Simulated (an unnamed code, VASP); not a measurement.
## NaP6: VASP beside the unnamed code

File INCAR:

```
  ALGO = Normal
  EDIFF = 1E-6
  EDIFFG = -0.04
  ENCUT = 600
  GGA = PE
  IBRION = 2
  ISIF = 3
  ISMEAR = 0
  LASPH = True
  LCHARG = False
  LREAL = False
  LWAVE = False
  NELM = 100
  NSW = 90
  PREC = Accurate
  SIGMA = 0.1
```

Contents of KPOINTS:

```
k-points
0
Gamma
  4 4 4
```

File POSCAR:

```
NaP6
1.0
    0.0000000000      4.9139938500      4.9139938500
    4.9139938500      0.0000000000      4.9139938500
    4.9139938500      4.9139938500      0.0000000000
Na P
1 6
Direct
    0.0000000000      0.0000000000      0.0000000000
    0.7500000000      0.2500000000      0.2500000000
    0.2500000000      0.7500000000      0.7500000000
    0.2500000000      0.7500000000      0.2500000000
    0.7500000000      0.2500000000      0.7500000000
    0.2500000000      0.2500000000      0.7500000000
    0.7500000000      0.7500000000      0.2500000000
```

Input for the unnamed code:

```yaml
crystal:
  lattice:
    - [0.0, 4.91399385, 4.91399385]
    - [4.91399385, 0.0, 4.91399385]
    - [4.91399385, 4.91399385, 0.0]
  atoms:
    - { symbol: Na, position: [0.0, 0.0, 0.0] }
    - { symbol: P, position: [0.75, 0.25, 0.25] }
    - { symbol: P, position: [0.25, 0.75, 0.75] }
    - { symbol: P, position: [0.25, 0.75, 0.25] }
    - { symbol: P, position: [0.75, 0.25, 0.75] }
    - { symbol: P, position: [0.25, 0.25, 0.75] }
    - { symbol: P, position: [0.75, 0.75, 0.25] }
basis:
  ecutwfc: 420
kpoints:
  mp_grid: { grid: [4, 4, 4] }
hamiltonian:
  xc: pbe
scf:
  occupations: { method: gaussian, width: 0.1 }
  lower_state_search: "off"
output:
  forces: true
  stress: true
  eigenvalues: true
relax:
  adjacent_minimum: "off"
  f_tol: 0.04
  max_steps: 70
  cell: { stress_tol: 0.4 }
```

Change from the starting cell: ordered vacancies on the cation sites of rhenium trioxide (Fm-3m, No. 225).

Alike in both runs: task relaxation of cell and atoms; functional PBE; k mesh 4 × 4 × 4; occupations gaussian, width 0.1 eV; no spin polarisation.

|  | VASP | unnamed code |
| --- | --- | --- |
| version | VASP 6.6.1 | unnamed code |
| potentials or method | VASP PAW PBE potentials, release 64 (Na_pv, P), cutoff 600 eV | scalar-relativistic, plane waves, PAW |
| valence electrons in the cell | 37 | 39 |

|  | VASP | unnamed code | unnamed code less VASP |
| --- | --- | --- | --- |
| gap on the k mesh at the Fermi level, each at its own relaxed structure (eV) | none | none | - |
| relaxed volume (Å³/atom) | 26.97 | 27.05 | +0.076 |
| relaxed length of the cell vector where the two differ most in proportion (Å) | 6.439 | 6.445 | +0.0060 |

A gap of «none» marks a metal or a gap that the smearing closes. VASP's potentials hold 37 valence electrons a cell and the unnamed code's 39, so a difference there can come from the potentials and not from the codes.

Noted on VASP's run: the volume moved by over 15 %.

Cost of the runs:

|  | VASP | unnamed code |
| --- | --- | --- |
| wall time | not given | 14 s |
| run on | 1 core | 1 thread |
| processor | Intel Xeon 6975P-C (Granite Rapids) | Intel Xeon 6975P-C (Granite Rapids) |
| launch command | `mpirun -np 1 vasp_std > vasp.out` | `dft run input.yaml --threads 1 --pin off --max-ram 2048MiB --backend cpu --events-out ev --progress --plain --runs-dir out` |

Each run was timed once on a host shared with other jobs, which can slow it. The unnamed code's time covers its whole relaxation, of 8 steps. The unnamed code was a development build. These times show the scale of the cost.
